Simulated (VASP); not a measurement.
Input of a VASP 6.6.1 run:

INCAR

```
SYSTEM = ZrMo59S119
PREC     = Accurate       ! precision mode
ENCUT    = 400            ! plane-wave cutoff, eV
EDIFF    = 1E-6           ! SCF threshold, eV
ISMEAR   = -1             ! smearing method
SIGMA    = 0.01           ! smearing width, eV
LREAL    = Auto         
LASPH    = .True.         ! aspherical terms in the spheres
NELM     = 120            ! most SCF steps
ALGO     = Normal         ! electronic algorithm
ISIF     = 2              ! what is computed and relaxed
LWAVE    = .False.        ! write WAVECAR
LCHARG   = .True.         ! write CHGCAR
GGA      = PE             ! functional
LELF     = .True.         ! ELF
LVHAR    = .True.       
NBANDS   = 871            ! bands
GGA_COMPAT= .False.      
LUSENCCL = .False.
```

The input KPOINTS:

```
regular mesh
0
Gamma
  1 1 1
  0 0 0
```

POSCAR

```
ZrMo59S119
1.0
   15.6116446600      0.0000001400      0.0000000000
   -0.0000001500     16.2240970400      0.0000000000
    0.0000000000      0.0000000000     12.0827026900
Mo S Zr
59 119 1
Direct
    0.0000685407      0.2224741994      0.2492794102
    0.1000068245      0.0560404061      0.2497015839
   -0.0001664132      0.1112991371      0.7503106906
    0.0998670592      0.2779405211      0.7504007367
    0.0008793490      0.5562479057      0.2495369685
    0.1001969422      0.3894495312      0.2493234401
[... 171 lines left out ...]
    0.9002065732      0.9443746445      0.1198833603
    0.5954533482      0.5578839238      0.2497208677
```

Potentials or basis: VASP PAW PBE potentials, release 64 (Mo_sv, S, Zr_sv).

The run is started by

```console
$ cat potpaw_PBE.64/Mo_sv/POTCAR potpaw_PBE.64/S/POTCAR potpaw_PBE.64/Zr_sv/POTCAR > POTCAR
$ mpirun -np 1 vasp_gam > vasp.out
```

**Question.** Estimate the pressure.

**Answer.** 6.1 GPa.

**Question.** Predict the largest force.

**Answer.** 0.018 eV/Å.

Stress tensor (GPa, compression positive):
```
 6.91 -0.04  0.00
-0.04  6.89  0.00
 0.00  0.00  4.41
```

Caveat: the k points lie up to 0.52 Å⁻¹ apart.

The PBE single point behind this (179 atoms in its input) took 5.6 min on one NVIDIA H100 GPU, with one MPI rank of AMD EPYC 7R13 (Zen 3). The host and GPU were shared with other jobs, which can slow a run.
